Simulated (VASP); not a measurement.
Set up this calculation in VASP 6.6.1, as the native input.

| Property | Result |
| --- | --- |
| Task | single point |
| Functional | PBE |
| Potentials or basis | VASP PAW PBE potentials, release 64 (Pb_d, Si, Se, Zr_sv) |
| Cutoff | 520 eV |
| k mesh | 4 × 4 × 2 |
| Occupations | fermi-dirac, width 0.05 eV |
| Spin | no spin polarisation |
| Dipole correction | no |
| Further INCAR settings | ALGO = Normal; EDIFF = 1e-07; NBANDS = 36 |

The structure of Zr2SiPbSe2 (a cell with a defect) lies in POSCAR:

```
Zr2SiPbSe2
1.0
    3.7580960000     -0.0111930000      0.0426530000
   -0.0111930000      3.9970120000      0.0639480000
    0.0983940000      0.1475180000      8.3711460000
Pb Si Se Zr
1 1 2 2
Direct
    0.9904496736      0.9629558868      0.0170478746
    0.4454883883      0.4506268291      0.0218584050
    0.5973668760     -0.0184190361      0.6331053563
    0.9682374906      0.5099778544      0.3799189146
    0.4716780996     -0.0039581190      0.2675886465
    0.0723232220      0.4530860920      0.7425328919
```

One way to write it, as run:

INCAR

```
SYSTEM = Zr2SiPbSe2
PREC     = Accurate       ! precision mode
ENCUT    = 520            ! plane-wave cutoff, eV
EDIFF    = 1E-7           ! SCF threshold, eV
ISMEAR   = -1             ! smearing method
SIGMA    = 0.05           ! smearing width, eV
LREAL    = .False.        ! projectors in reciprocal space
LASPH    = .True.         ! aspherical terms in the spheres
NELM     = 100            ! most SCF steps
ALGO     = Normal         ! electronic algorithm
ISIF     = 2              ! what is computed and relaxed
LWAVE    = .False.        ! write WAVECAR
LCHARG   = .True.         ! write CHGCAR
GGA      = PE             ! functional
LELF     = .True.         ! ELF
LVHAR    = .True.       
NBANDS   = 36             ! bands
```

KPOINTS

```
Automatic mesh
0
Gamma
  4 4 2
  0 0 0
```

Potentials or basis: VASP PAW PBE potentials, release 64 (Pb_d, Si, Se, Zr_sv).

The run is started by

```sh
$ cat potpaw_PBE.64/Pb_d/POTCAR potpaw_PBE.64/Si/POTCAR potpaw_PBE.64/Se/POTCAR potpaw_PBE.64/Zr_sv/POTCAR > POTCAR
$ mpirun -np 1 vasp_std > vasp.out
```

It gave:

* Pressure: 3.5 GPa
* Largest force: 2.535 eV/Å
* Band gap on the k mesh: zero (band 27 reaches 8.83 eV, above the bottom of band 28 at 8.52 eV)

Caveat: the k points lie up to 0.42 Å⁻¹ apart; spin-orbit coupling is left out, which moves the levels of the heavy elements.

Run time: 93 s on 1 thread of Intel(R) Xeon(R) Platinum 8259CL CPU @ 2.50GHz (Skylake/Cascade Lake), on a shared host, peak memory 0.28 GiB.
